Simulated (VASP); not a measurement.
# Zn3SnO (P6/mmm) in VASP: a series of runs

Zn3SnO is run at these levels: PBE; tasks: single point, relaxation of cell and atoms.

Everything below comes from runs of VASP 6.6.1. Logs are shortened: lines on timing, memory, paths and dates and some standing lists are left out, and cuts for length are marked.

### 1 The cell of the first run

Symmetry: P6/mmm, No. 191, hexagonal system. Conventional cell: a = 4.203 Å, b = 4.203 Å, c = 5.160 Å, α = 90.00°, β = 90.00°, γ = 120.00°. Within 2.8 Å of Zn (site symmetry mmm) lie 4 Zn at 2.10 Å and 2 Sn at 2.10 Å. Sn (site symmetry 6/mmm) has 6 Zn at 2.10 Å and 2 O at 2.58 Å within 2.8 Å. O (site symmetry 6/mmm) has 2 Sn at 2.58 Å and 12 Zn at 3.33 Å within 3.4 Å.

The cell was generated, and may not be a known phase.

### 2 Single point, PBE

INCAR reads:

```
SYSTEM = Zn3SnO
ALGO = Normal
EDIFF = 1E-6
ENCUT = 600
GGA = PE
GGA_COMPAT = .False.
ISIF = 2
ISMEAR = 0
LASPH = .True.
LCHARG = .False.
LREAL = .False.
LWAVE = .False.
NBANDS = 36
NELM = 120
PREC = Accurate
SIGMA = 0.1
```

KPOINTS reads:

```
k-points
0
Gamma
  6 6 4
  0 0 0
```

POSCAR reads:

```
Zn3SnO
1.0
    4.2025734000      0.0000000000      0.0000000000
   -2.1012867000      3.6395353200      0.0000000000
    0.0000000000      0.0000000000      5.1603219200
Zn Sn O
3 1 1
Direct
    0.5000000000      0.0000000000      0.5000000000
    0.0000000000      0.5000000000      0.5000000000
    0.5000000000      0.5000000000      0.5000000000
    0.0000000000      0.0000000000      0.5000000000
    0.0000000000      0.0000000000      0.0000000000
```

Potentials or basis: VASP PAW PBE potentials, release 64 (Zn, Sn_d, O).

Started as:

```
$ cat potpaw_PBE.64/Zn/POTCAR potpaw_PBE.64/Sn_d/POTCAR potpaw_PBE.64/O/POTCAR > POTCAR
$ mpirun -np 1 vasp_std > vasp.out
```

OUTCAR:

```text
SYSTEM = Zn3SnO
   EDIFF = 1E-6
   ENCUT = 600
   GGA = PE
   ISIF = 2
   ISMEAR = 0
   LASPH = .True.
   LREAL = .False.
   NELM = 120
   PREC = Accurate

 ion  position               nearest neighbor table
   1  0.500  0.000  0.500-   2 2.10   3 2.10   3 2.10   2 2.10   4 2.10   4 2.10
   2  0.000  0.500  0.500-   1 2.10   4 2.10   4 2.10   1 2.10   3 2.10   3 2.10
   3  0.500  0.500  0.500-   1 2.10   4 2.10   1 2.10   4 2.10   2 2.10   2 2.10
   4  0.000  0.000  0.500-   2 2.10   3 2.10   2 2.10   3 2.10   1 2.10   1 2.10   5 2.58   5 2.58

   5  0.000  0.000  0.000-   4 2.58   4 2.58

  LATTYP: Found a hexagonal cell.
 ALAT       =     4.2025734000
 C/A-ratio  =     1.2278957269

  Lattice vectors:

 A1 = (   4.2025734000,   0.0000000000,   0.0000000000)
 A2 = (  -2.1012867000,   3.6395353200,   0.0000000000)
 A3 = (   0.0000000000,   0.0000000000,   5.1603219200)

Analysis of symmetry for initial positions (statically):
=====================================================================
 Subroutine PRICEL returns:
 Original cell was already a primitive cell.

 Routine SETGRP: Setting up the symmetry group for a
 hexagonal supercell.

 Subroutine GETGRP returns: Found 24 space group operations
 (whereof 24 operations were pure point group operations)
 out of a pool of 24 trial point group operations.

The static configuration has the point symmetry D_6h.

Analysis of symmetry for dynamics (positions and initial velocities):
=====================================================================
 Subroutine PRICEL returns:
 Original cell was already a primitive cell.

 Routine SETGRP: Setting up the symmetry group for a
 hexagonal supercell.

 Subroutine GETGRP returns: Found 24 space group operations
 (whereof 24 operations were pure point group operations)
 out of a pool of 24 trial point group operations.

The dynamic configuration has the point symmetry D_6h.

 Subroutine INISYM returns: Found 24 space group operations
 (whereof 24 operations are pure point group operations),
 and found     1 'primitive' translations

----------------------------------------------------------------------------------------

                                     Primitive cell

  volume of cell :      78.9293

  direct lattice vectors                    reciprocal lattice vectors
     4.202573400  0.000000000  0.000000000     0.237949443  0.137380175  0.000000000
    -2.101286700  3.639535320  0.000000000     0.000000000  0.274760350  0.000000000
     0.000000000  0.000000000  5.160321920     0.000000000  0.000000000  0.193786360

  length of vectors
     4.202573400  4.202573395  5.160321920     0.274760350  0.274760350  0.193786360

  position of ions in fractional coordinates (direct lattice)
     0.500000000  0.000000000  0.500000000
     1.000000000  0.500000000  0.500000000
     0.500000000  0.500000000  0.500000000
     0.000000000  0.000000000  0.500000000
     0.000000000  0.000000000  0.000000000

  ion indices of the primitive-cell ions
   primitive index   ion index
                 1           1
                 2           2
                 3           3
                 4           4
                 5           5

----------------------------------------------------------------------------------------

 KPOINTS: k-points

Automatic generation of k-mesh.
 Grid dimensions read from file:
 generate k-points for:    6    6    4

 Generating k-lattice:

  Cartesian coordinates                     Fractional coordinates (reciprocal lattice)
     0.039658241  0.022896696  0.000000000     0.166666667 -0.000000000  0.000000000
     0.000000000  0.045793392  0.000000000     0.000000000  0.166666667  0.000000000
     0.000000000  0.000000000  0.048446590     0.000000000  0.000000000  0.250000000

  Length of vectors
     0.045793392  0.045793392  0.048446590

  Shift w.r.t. Gamma in fractional coordinates (k-lattice)
     0.000000000  0.000000000  0.000000000

 Subroutine IBZKPT returns following result:
 ===========================================

 Found     21 irreducible k-points:

 Following reciprocal coordinates:
            Coordinates               Weight
  0.000000  0.000000  0.000000      1.000000
  0.166667  0.000000  0.000000      6.000000
  0.333333  0.000000  0.000000      6.000000
  0.500000  0.000000  0.000000      3.000000
  0.166667  0.166667  0.000000      6.000000
  0.333333  0.166667  0.000000     12.000000
[... 13 lines left out ...]
  0.333333  0.166667  0.500000     12.000000
  0.333333  0.333333  0.500000      2.000000
   k-points           NKPTS =     21   k-points in BZ     NKDIM =     21   number of bands    NBANDS=     36
   number of dos      NEDOS =    301   number of ions     NIONS =      5
   total plane-waves  NPLWV =  54432
   dimension x,y,z NGX =    36 NGY =   36 NGZ =   42
   dimension x,y,z NGXF=    72 NGYF=   72 NGZF=   84
   ions per type =               3   1   1
   NGX,Y,Z   is equivalent  to a cutoff of  14.24, 14.24, 13.53 a.u.
   NGXF,Y,Z  is equivalent  to a cutoff of  28.48, 28.48, 27.06 a.u.
 SYSTEM =  Zn3SnO
   PREC   = accura    normal or accurate (medium, high low for compatibility)
   ISTART =      0    job   : 0-new  1-cont  2-samecut
   ICHARG =      2    charge: 1-file 2-atom 10-const
   ISPIN  =      1    spin polarized calculation?
   LNONCOLLINEAR =      F non collinear calculations
   LSORBIT =      F    spin-orbit coupling
   LASPH  =      T    aspherical Exc in radial PAW
   ENCUT  =  600.0 eV  44.10 Ry    6.64 a.u.   8.39  8.39 10.31*2*pi/ulx,y,z
   NELM   =    120;   NELMIN=  2; NELMDL= -5     # of ELM steps
   EDIFF  = 0.1E-05   stopping-criterion for ELM
   LREAL  =      F    real-space projection
   EDIFFG = 0.1E-04   stopping-criterion for IOM
   NSW    =      0    number of steps for IOM
   IBRION =     -1    ionic relax: 0-MD 1-quasi-New 2-CG
   NFREE  =      0    steps in history (QN), initial steepest desc. (CG)
   ISIF   =      2    stress and relaxation
   ISYM   =      2    0-nonsym 1-usesym 2-fastsym
   POTIM  = 0.5000    time-step for ionic-motion
   TEBEG  =    0.0;   TEEND  =   0.0 temperature during run
   PSTRESS=    0.0 pullay stress
   NELECT =      56.0000    total number of electrons
   NUPDOWN=      -1.0000    fix difference up-down
   EMIN   =  10.00;   EMAX   =-10.00  energy-range for DOS
   EFERMI =   0.00;   METHOD = LEGACY
   ISMEAR =     0;   SIGMA  =   0.10  broadening in eV -4-tet -1-fermi 0-gaus
   EFERMI_NEDOS =   21; number of points for ismear=-14 and -15
   IALGO  =     38    algorithm
   IMIX   =      4    mixing-type and parameters
     AMIX     =   0.40;   BMIX     =  1.00
     AMIX_MAG =   1.60;   BMIX_MAG =  1.00
  volume/ion in A,a.u.               =      15.79       106.53
  Fermi-wavevector in a.u.,A,eV,Ry     =   1.460130  2.759245 29.007340  2.131979
  Thomas-Fermi vector in A             =   2.576616
   LORBIT       =      0    0 simple, 1 ext, 2 COOP (PROOUT), +10 PAW based schemes
   GGA     = PE    functional components
   LHFCALC =     F    Hartree Fock is set to
   AEXX    =    0.0000 exact exchange contribution
   IVDW    =     0    specifies the selected vdW correction
   LEPSILON=     F    determine dielectric tensor
   LRPA    =     F    only Hartree local field effects (RPA)
 non-spin polarized calculation
 Gauss-broadening in eV      SIGMA  =   0.10
  energy-cutoff  :      600.00
  volume of cell :       78.93
 maximum number of plane-waves:      2679
 NGX is ok and might be reduce to    36

 number of electron      55.9999986 magnetization

 Free energy of the ion-electron system (eV)
  ---------------------------------------------------
  ext. energy  EPLUGINS =         0.00000000
  ---------------------------------------------------
  free energy    TOTEN  =         3.26386737 eV

  energy without entropy =        3.28570208  energy(sigma->0) =        3.27478473

 E-fermi :   4.1406     XC(G=0): -10.3372

 val. band max:        4.0053673247   @ k =   0.5000   0.0000   0.5000
 cond. band min:       4.1503470132   @ k =   0.3333   0.1667   0.5000
 fundamental gap:      0.1449796886
 Fermi energy:         4.1406171218

 k-point     1 :       0.0000    0.0000    0.0000
  band No.  band energies     occupation
      1     -19.7560      2.00000
      2     -19.7560      2.00000
      3     -19.2088      2.00000
      4     -18.9241      2.00000
      5     -18.9241      2.00000
      6     -11.9350      2.00000
[... 28 lines left out ...]
     35      11.6595      0.00000
     36      12.5699      0.00000

 k-point     2 :       0.1667    0.0000    0.0000
  band No.  band energies     occupation
      1     -19.7248      2.00000
      2     -19.6932      2.00000
      3     -19.1633      2.00000
      4     -18.9196      2.00000
      5     -18.9127      2.00000
      6     -11.8564      2.00000
[... 28 lines left out ...]
     35      11.1693      0.00000
     36      11.8441      0.00000

 k-point     3 :       0.3333    0.0000    0.0000
  band No.  band energies     occupation
      1     -19.6689      2.00000
      2     -19.5638      2.00000
      3     -19.0641      2.00000
      4     -18.9107      2.00000
      5     -18.8900      2.00000
      6     -11.7091      2.00000
[... 28 lines left out ...]
     35      11.3486      0.00000
     36      12.9742      0.00000
[... 625 lines left out ...]
 k-point    20 :       0.3333    0.1667    0.5000
  band No.  band energies     occupation
      1     -19.6101      2.00000
      2     -19.5213      2.00000
      3     -19.0147      2.00000
      4     -18.9021      2.00000
      5     -18.8838      2.00000
      6     -11.5404      2.00000
[... 28 lines left out ...]
     35      14.4840      0.00000
     36      14.7537      0.00000

 k-point    21 :       0.3333    0.3333    0.5000
  band No.  band energies     occupation
      1     -19.5360      2.00000
      2     -19.5360      2.00000
      3     -19.0033      2.00000
      4     -18.8890      2.00000
      5     -18.8890      2.00000
      6     -11.5357      2.00000
[... 28 lines left out ...]
     35      15.1594      0.00000
     36      15.1594      0.00000

------------------------ aborting loop because EDIFF is reached ----------------------------------------

  FORCE on cell =-STRESS in cart. coord.  units (eV):
  Direction    XX          YY          ZZ          XY          YZ          ZX
  --------------------------------------------------------------------------------------
  -------------------------------------------------------------------------------------
  Total       76.7114909     76.7114906     -9.4544904      0.0000000     -0.0000000      0.0000000
  in kB     1557.1590155   1557.1590107   -191.9157714      0.0000000     -0.0000000      0.0000000
  external PRESSURE =     974.1340849 kB  Pullay stress =       0.0000000 kB

 VOLUME and BASIS-vectors are now :
 -----------------------------------------------------------------------------
  energy-cutoff  :      600.00
  volume of cell :       78.93
      direct lattice vectors                 reciprocal lattice vectors
     4.202573400  0.000000000  0.000000000     0.237949443  0.137380175  0.000000000
    -2.101286700  3.639535320  0.000000000     0.000000000  0.274760350  0.000000000
     0.000000000  0.000000000  5.160321920     0.000000000  0.000000000  0.193786360

 POSITION                                       TOTAL-FORCE (eV/Angst)
 -----------------------------------------------------------------------------------
      2.10129      0.00000      2.58016        -0.000000      0.000000      0.000000
     -1.05064      1.81977      2.58016        -0.000000      0.000000      0.000000
      1.05064      1.81977      2.58016         0.000000      0.000000      0.000000
      0.00000      0.00000      2.58016         0.000000      0.000000      0.000000
      0.00000      0.00000      0.00000         0.000000      0.000000      0.000000
 -----------------------------------------------------------------------------------
    total drift:                                0.000000      0.000000      0.000000

  FREE ENERGIE OF THE ION-ELECTRON SYSTEM (eV)
  ---------------------------------------------------
  free  energy   TOTEN  =         3.2638673738 eV

  energy  without entropy=        3.2857020776  energy(sigma->0) =        3.27478473
```

Wall time 75 s (1 thread of Intel Xeon (Emerald Rapids), shared host); peak memory 0.26 GiB.

Results:

| Item | Value |
| --- | --- |
| Free energy | 3.2639 eV |
| Pressure | 97.4 GPa |
| Band gap on the k mesh | zero (bands 28 and 29 overlap by 2.55 eV) |

Caveat: the stress differs along the axes, from -19 to 156 GPa; spin-orbit coupling is left out, which moves the levels of the heavy elements.

### 3 Single point, PBE

This run uses another cell than the first one, of 21.86 Å³/atom.

INCAR reads:

```
SYSTEM = Zn3SnO
PREC = Accurate ; ENCUT = 520
EDIFF = 1E-6 ; ISMEAR = 0
SIGMA = 0.1 ; LREAL = .False.
LASPH = .True. ; NELM = 100
ALGO = Normal ; ISIF = 2
LWAVE = .False. ; LCHARG = .True.
GGA = PE ; LELF = .True.
LVHAR = .True. ; NBANDS = 36
```

KPOINTS reads:

```
Automatic mesh
0
Gamma
  6 6 4
  0 0 0
```

POSCAR, as its differences from that of step 2:

```diff
@@ -2,5 +2,5 @@
 1.0
-    4.2025734000      0.0000000000      0.0000000000
-   -2.1012867000      3.6395353200      0.0000000000
-    0.0000000000      0.0000000000      5.1603219200
+    5.5003056485      0.0000000000      0.0000000000
+   -2.7501528243      4.7634044202      0.0000000000
+    0.0000000000      0.0000000000      4.1714701202
 Zn Sn O
```

Potentials or basis: VASP PAW PBE potentials, release 64 (Zn, Sn_d, O).

Started as:

```
$ cat potpaw_PBE.64/Zn/POTCAR potpaw_PBE.64/Sn_d/POTCAR potpaw_PBE.64/O/POTCAR > POTCAR
$ mpirun -np 1 vasp_std > vasp.out
```

OUTCAR:

```text
SYSTEM = Zn3SnO
   PREC = Accurate
   ENCUT = 520
   EDIFF = 1E-6
   ISMEAR = 0
   LREAL = .False.
   LASPH = .True.
   NELM = 100
   ISIF = 2
   GGA = PE

 ion  position               nearest neighbor table
   1  0.500  0.000  0.500-   2 2.75   2 2.75   4 2.75   4 2.75   3 2.75   3 2.75
   2  0.000  0.500  0.500-   1 2.75   1 2.75   3 2.75   3 2.75   4 2.75   4 2.75
   3  0.500  0.500  0.500-   4 2.75   4 2.75   2 2.75   2 2.75   1 2.75   1 2.75
   4  0.000  0.000  0.500-   5 2.09   5 2.09   3 2.75   3 2.75   1 2.75   1 2.75   2 2.75   2 2.75

[... 1020 lines left out ...]
  -------------------------------------------------------------------------------------
  Total        0.0988078      0.0988078      0.1370938     -0.0000000     -0.0000000      0.0000000
  in kB        1.4484662      1.4484662      2.0097167     -0.0000000     -0.0000000      0.0000000
  external PRESSURE =       1.6355497 kB  Pullay stress =       0.0000000 kB

 VOLUME and BASIS-vectors are now :
 -----------------------------------------------------------------------------
  energy-cutoff  :      520.00
  volume of cell :      109.29
      direct lattice vectors                 reciprocal lattice vectors
     5.500305649  0.000000000  0.000000000     0.181808078  0.104966943  0.000000000
    -2.750152824  4.763404420  0.000000000     0.000000000  0.209933886  0.000000000
     0.000000000  0.000000000  4.171470120     0.000000000  0.000000000  0.239723640

 POSITION                                       TOTAL-FORCE (eV/Angst)
 -----------------------------------------------------------------------------------
      2.75015      0.00000      2.08574         0.000000      0.000000      0.000000
     -1.37508      2.38170      2.08574         0.000000      0.000000      0.000000
      1.37508      2.38170      2.08574        -0.000000      0.000000      0.000000
      0.00000      0.00000      2.08574         0.000000      0.000000      0.000000
      0.00000      0.00000      0.00000         0.000000      0.000000      0.000000
 -----------------------------------------------------------------------------------
    total drift:                                0.000000     -0.000000     -0.000000

  FREE ENERGIE OF THE ION-ELECTRON SYSTEM (eV)
  ---------------------------------------------------
  free  energy   TOTEN  =       -12.0943202404 eV

  energy  without entropy=      -12.0844257375  energy(sigma->0) =      -12.08937299
```

stdout:

```text
POSCAR found type information on POSCAR ZnSnO
 POSCAR found :  3 types and       5 ions
 scaLAPACK will be used
 LDA part: xc-table for (Slater+PW92), standard interpolation
 POSCAR, INCAR and KPOINTS ok, starting setup
 FFT: planning ... GRIDC
 FFT: planning ... GRID_SOFT
 FFT: planning ... GRID
 WAVECAR not read
 entering main loop
```

It took 2 min on 1 thread of Oxide Virtual Turin-like, shared host; peak memory 0.23 GiB.

What came out:

- Free energy: -12.0943 eV
- Pressure: 0.2 GPa
- Band gap on the k mesh: zero (bands 28 and 29 overlap by 2.12 eV)

Caveat: the k points lie up to 0.38 Å⁻¹ apart, too coarse for converged energies and pressures of a metal; spin-orbit coupling is left out, which moves the levels of the heavy elements.

### 4 Relaxation of cell and atoms, PBE

INCAR reads:

```
ALGO     = Normal         # electronic algorithm
EDIFF    = 1E-6           # SCF threshold, eV
EDIFFG   = -0.04          # ionic threshold
ENCUT    = 600            # plane-wave cutoff, eV
GGA      = PE             # functional
IBRION   = 2              # ionic algorithm
ISIF     = 3              # what is computed and relaxed
ISMEAR   = 0              # smearing method
LASPH    = T              # aspherical terms in the spheres
LCHARG   = F              # write CHGCAR
LREAL    = F              # projectors in reciprocal space
LWAVE    = F              # write WAVECAR
NELM     = 80             # most SCF steps
NSW      = 90             # ionic steps
PREC     = Accurate       # precision mode
SIGMA    = 0.1            # smearing width, eV
```

KPOINTS reads:

```
k-points
0
Gamma
  6 6 4
```

POSCAR, as its differences from that of step 3:

```diff
@@ -2,5 +2,5 @@
 1.0
-    5.5003056485      0.0000000000      0.0000000000
-   -2.7501528243      4.7634044202      0.0000000000
-    0.0000000000      0.0000000000      4.1714701202
+    4.2025734000      0.0000000000      0.0000000000
+   -2.1012867000      3.6395353200      0.0000000000
+    0.0000000000      0.0000000000      5.1603219200
 Zn Sn O
```

Started as:

```
$ cat potpaw_PBE.64/Zn/POTCAR potpaw_PBE.64/Sn_d/POTCAR potpaw_PBE.64/O/POTCAR > POTCAR
$ mpirun -np 1 vasp_std > vasp.out
```

Run time: 18 min. Hardware: 1 thread of Oxide Virtual Turin-like, shared host; peak memory 0.24 GiB.

Results (log left out):

- Free energy: -11.9619 eV
- Relaxed volume: 21.31 Å³/atom
- Relaxed cell: a = 5.417 Å, b = 5.417 Å, c = 4.192 Å, α = 90.00°, β = 90.00°, γ = 120.00°
- Space group after relaxing (to 0.1 Å): P6/mmm (No. 191)
- Energy gained by relaxing: 3045.1 meV/atom
- Ionic steps: 15
- Pressure after relaxing: 0.0 GPa
- Band gap on the k mesh: zero (bands 28 and 29 overlap by 2.22 eV)

Step by step:
```tsv
step	energy change (eV)	largest force (eV/Å)	pressure (GPa)	volume (Å³)
1	0.0000	0.0000	97.42	78.93
2	-7.8733	0.0000	-17.15	217.21
3	-14.0361	0.0000	-7.48	136.19
4	-14.1165	0.0000	-6.98	133.13
5	-14.2012	0.0000	-4.21	123.51
6	-14.2100	0.0000	-4.99	125.51
7	-14.9624	0.0000	-3.19	114.76
8	-15.2006	0.0000	-0.94	108.36
9	-14.5677	0.0000	10.59	95.54
10	-15.2215	0.0000	-0.16	106.77
11	-15.2245	0.0000	0.40	105.88
12	-15.2239	0.0000	0.11	106.27
13	-15.2250	0.0000	-0.11	106.77
14	-15.2251	0.0000	-0.21	106.94
15	-15.2257	0.0000	0.04	106.54
```

Final structure:
```
Zn Sn O
1.0
     5.41697    0.00000    0.00000
    -2.70849    4.69124    0.00000
     0.00000    0.00000    4.19245
Zn Sn O
3 1 1
Direct
  0.50000 0.00000 0.50000
  0.00000 0.50000 0.50000
  0.50000 0.50000 0.50000
  0.00000 0.00000 0.50000
  0.00000 0.00000 0.00000
```

Levels at points of the mesh, in eV from the Fermi level:
```tsv
k point	band 24	band 25	band 26	band 27	band 28	band 29	band 30	band 31	band 32	band 33
(0.00, 0.00, 0.00)	-3.83	-3.83	-1.13	-1.03	-0.22	-0.22	-0.19	-0.19	2.25	6.06
(0.50, 0.00, 0.00)	-5.06	-4.06	-2.90	-1.73	-0.76	3.14	3.95	4.02	4.29	4.46
(0.00, 0.00, 0.50)	-2.26	-2.26	-2.08	-2.08	-1.27	-0.68	0.50	0.50	2.42	4.07
(0.50, 0.00, 0.50)	-3.21	-2.79	-2.61	-2.17	-0.12	1.00	1.13	4.32	4.33	4.43
```

Caveat: the volume moved by over 15 % at a fixed basis, so the end points are rough; spin-orbit coupling is left out, which moves the levels of the heavy elements.

(Continued in part 2 of 2.)

The gap in the log of VASP goes by the Fermi energy; the results here count the filled bands.